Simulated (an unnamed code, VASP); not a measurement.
# IrS2: VASP beside the unnamed code

Contents of POSCAR:

```
IrS2
1.0
    0.0000000000      2.9659919000      2.9659919000
    2.9659919000      0.0000000000      2.9659919000
    2.9659919000      2.9659919000      0.0000000000
Ir S
1 2
Direct
    0.0000000000      0.0000000000      0.0000000000
    0.2500000000      0.2500000000      0.2500000000
    0.7500000000      0.7500000000      0.7500000000
```

INCAR.step1

```
SYSTEM = IrS2
ALGO = Normal
EDIFF = 1E-5
ENCUT = 550
GGA = PE
GGA_COMPAT = .False.
ISMEAR = 0
ISPIN = 2
LASPH = .True.
LCHARG = .False.
LMAXMIX = 4
LREAL = .False.
LWAVE = .True.
MAGMOM = 0 0 0
NBANDS = 22
NELM = 200
PREC = Accurate
SIGMA = 0.05
```

INCAR.step2

```
SYSTEM = IrS2
ALGO = Normal
EDIFF = 1E-6
ENCUT = 550
GGA_COMPAT = .False.
ISIF = 2
ISMEAR = 0
ISPIN = 2
ISTART = 1
LASPH = .True.
LCHARG = .False.
LMAXMIX = 4
LMIXTAU = .True.
LORBIT = 11
LREAL = .False.
LWAVE = .False.
MAGMOM = 0 0 0
METAGGA = R2SCAN
NBANDS = 22
NELM = 200
PREC = Accurate
SIGMA = 0.05
```

The input KPOINTS:

```
k-points
0
Gamma
  6 6 6
  0 0 0
```

Input for the unnamed code:

```yaml
crystal:
  lattice:
    - [0.0, 2.9659919, 2.9659919]
    - [2.9659919, 0.0, 2.9659919]
    - [2.9659919, 2.9659919, 0.0]
  atoms:
    - { symbol: Ir, position: [0.0, 0.0, 0.0], spin: 5.0 }
    - { symbol: S, position: [0.25, 0.25, 0.25] }
    - { symbol: S, position: [0.75, 0.75, 0.75] }
basis:
  ecutwfc: 500
  ecutrho_ratio: 4
kpoints:
  mp_grid: { grid: [6, 6, 6] }
hamiltonian:
  xc: r2scan
  hubbard:
    sites:
      - { site: 0, l: d, u_eff: 0.0, starting_ns: [{ spin: up, occupation_matrix: s0up }, { spin: down, occupation_matrix: s0down }] }
    occupation_matrices:
      s0up:
        matrix:
          - [0.97, 0.0, 0.0, 0.0, 0.0]
          - [0.0, 0.97, 0.0, 0.0, 0.0]
          - [0.0, 0.0, 0.97, 0.0, 0.0]
          - [0.0, 0.0, 0.0, 0.97, 0.0]
          - [0.0, 0.0, 0.0, 0.0, 0.97]
      s0down:
        matrix:
          - [0.02, 0.0, 0.0, 0.0, 0.0]
          - [0.0, 0.02, 0.0, 0.0, 0.0]
          - [0.0, 0.0, 0.02, 0.0, 0.0]
          - [0.0, 0.0, 0.0, 0.02, 0.0]
          - [0.0, 0.0, 0.0, 0.0, 0.02]
    ns_hold: { iters: 12 }
scf:
  occupations: { method: gaussian, width: 0.05 }
  lower_state_search: "off"
  max_iter: 150
output:
  forces: true
  stress: true
  eigenvalues: true
  populations: true
  hubbard: { sites: [{ site: 0, l: d }] }
  write_density: true
  write_potential: true
  elf: true
  volumetric_format: npy
magnetization:
  spin_polarized: true
```

Alike in both runs: task single point; functional r2SCAN; k mesh 6 × 6 × 6; occupations gaussian, width 0.05 eV; collinear spin.

|  | VASP | unnamed code |
| --- | --- | --- |
| version | VASP 6.6.1 | unnamed code |
| potentials or method | VASP PAW PBE potentials, release 64 (Ir, S) | scalar-relativistic, plane waves, PAW |
| plane-wave cutoff (eV) | 550 | 500 |
| valence electrons in the cell | 21 | 29 |

```csv
,VASP,unnamed code,unnamed code less VASP
gap on the k mesh at the Fermi level (eV),none,none,-
pressure (GPa),-8.2,-8.5,-0.29
```

VASP's potentials were made for PBE, not for r2SCAN. A gap of «none» marks a metal or a gap that the smearing closes. VASP's potentials hold 21 valence electrons a cell and the unnamed code's 29, so a difference there can come from the potentials and not from the codes. The unnamed code's warnings: filled band counts differ across k points, seeded moment not kept, specified occupation not kept, stability check not made.

Spin-orbit coupling is off throughout.

Cost of the runs:

|  | VASP | unnamed code |
| --- | --- | --- |
| wall time | not given | 12 s |
| run on | 1 core | 4 threads |
| processor | Intel Xeon 8481C | Arm Neoverse N1 |
| launch command | `mpirun -np 1 vasp_std > vasp.out` | `dft run input.yaml --threads 4 --pin off --max-ram 6144MiB --backend cpu --events-out ev --progress --plain --runs-dir out` |

Each time is that of a single run on a host shared with other jobs, which can slow it. A time includes anything else that the run computed. The unnamed code was a development build.
